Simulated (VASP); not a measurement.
A run of VASP 6.6.1 is set up as follows.

INCAR

```
PREC = Accurate
ENCUT = 520
EDIFF = 1E-6
ISMEAR = -1
SIGMA = 0.01
LREAL = Auto
LASPH = True
NELM = 120
ALGO = Normal
ISIF = 2
LWAVE = False
LCHARG = False
GGA = PE
NELECT = 136.0
NBANDS = 92
GGA_COMPAT = False
```

The input KPOINTS:

```
regular mesh
0
Gamma
  1 1 1
```

The input POSCAR:

```
B18N17
1.0
    7.4650312800      0.0000000000      0.0000000000
   -3.7325156400      6.4649067300      0.0000000000
    0.0000000000      0.0000000000      6.4954828800
B N
18 17
Direct
    0.1803133552      0.2538103025      0.2500825224
    0.1833391238      0.0917837997      0.7497859838
    0.1760580778      0.5880655001      0.2501073670
    0.1824781466      0.4256993386      0.7501088842
    0.1802743058      0.9265800701      0.2501064546
    0.1824885125      0.7570108953      0.7500495990
    0.5072663908      0.2536937050      0.2500871476
    0.5156872716      0.0919204452      0.7497863918
    0.5124615237      0.5910542667      0.2499077544
    0.5156815211      0.4239902146      0.7498832587
    0.5124306870      0.9214958336      0.2498634778
    0.5173343307      0.7587771934      0.7501236375
    0.8456764876      0.2579458515      0.2501545916
    0.8490041217      0.0904140973      0.7500252385
    0.8456975923      0.5878359994      0.2501473881
    0.8504666309      0.4253443150      0.7500578903
    0.8430943418      0.9216134859      0.2499288550
    0.8490102686      0.7588216611      0.7501198022
    0.0714462765      0.2025032847      0.7499446017
    0.6180577643      0.4745875877      0.2500230571
    0.0721046584      0.5361660817      0.7502333533
    0.2909971474      0.4748075229      0.2500248988
    0.0714518298      0.8691697280      0.7499481572
    0.2909703448      0.8162756872      0.2499879072
    0.4047141763      0.2024695192      0.7495759657
    0.6180267188      0.1435551693      0.2499842133
    0.4048998280      0.5361521909      0.7500791981
    0.4049015880      0.8689704709      0.7499772153
    0.6223745056      0.8112477834      0.2497539273
    0.7380608197      0.2025777077      0.7499340270
    0.9598769744      0.1433353946      0.2500776604
    0.7380563481      0.5357098874      0.7500847072
    0.9557050944      0.4778998910      0.2503187171
    0.7390081353      0.8696152366      0.7501620888
    0.9598615774      0.8166641890      0.2500590438
```

Potentials or basis: VASP PAW PBE potentials, release 64 (B, N).

Command:

```console
$ cat potpaw_PBE.64/B/POTCAR potpaw_PBE.64/N/POTCAR > POTCAR
$ mpirun -np 1 vasp_gam > vasp.out
```

Q: What does it give for the largest force?

A: 0.020 eV/Å.

Forces in eV/Å, atoms in the order of the input:
```
B    0.015 -0.011  0.000
B    0.004  0.002  0.001
B   -0.001  0.002  0.001
B    0.000  0.002 -0.002
B    0.002  0.019 -0.004
B    0.000 -0.003  0.001
B   -0.015 -0.010 -0.003
B    0.000 -0.002  0.001
B    0.000  0.007  0.000
B    0.000  0.001  0.001
B    0.006 -0.002  0.001
B    0.002  0.002 -0.001
B   -0.006 -0.003 -0.001
B    0.004  0.000  0.001
B   -0.008  0.000 -0.001
B    0.007  0.006  0.002
B    0.005  0.003  0.001
B    0.002  0.002 -0.001
N   -0.002  0.004  0.001
N    0.000  0.002  0.002
N   -0.001  0.000 -0.002
N   -0.001  0.004  0.000
N    0.002 -0.003  0.001
N    0.002 -0.004  0.002
N   -0.005 -0.003  0.003
N    0.003  0.002  0.002
N    0.000 -0.010  0.000
N   -0.007  0.007  0.000
N    0.004  0.001  0.004
N   -0.005 -0.007  0.000
N    0.000  0.002 -0.001
N   -0.007 -0.002 -0.002
N    0.001 -0.001 -0.003
N   -0.005 -0.002 -0.002
N    0.004 -0.006  0.001
```

Caveat: the k points lie up to 0.97 Å⁻¹ apart, too coarse for converged energies, forces and pressures; the cell carries a net charge on a neutralising background, which shifts energy and pressure.

Time and hardware: the PBE single point behind this (35 atoms in its input) took 1.8 min of wall time on one MPI rank of Intel Xeon 8481C. The host was shared with other jobs, which can slow a run.
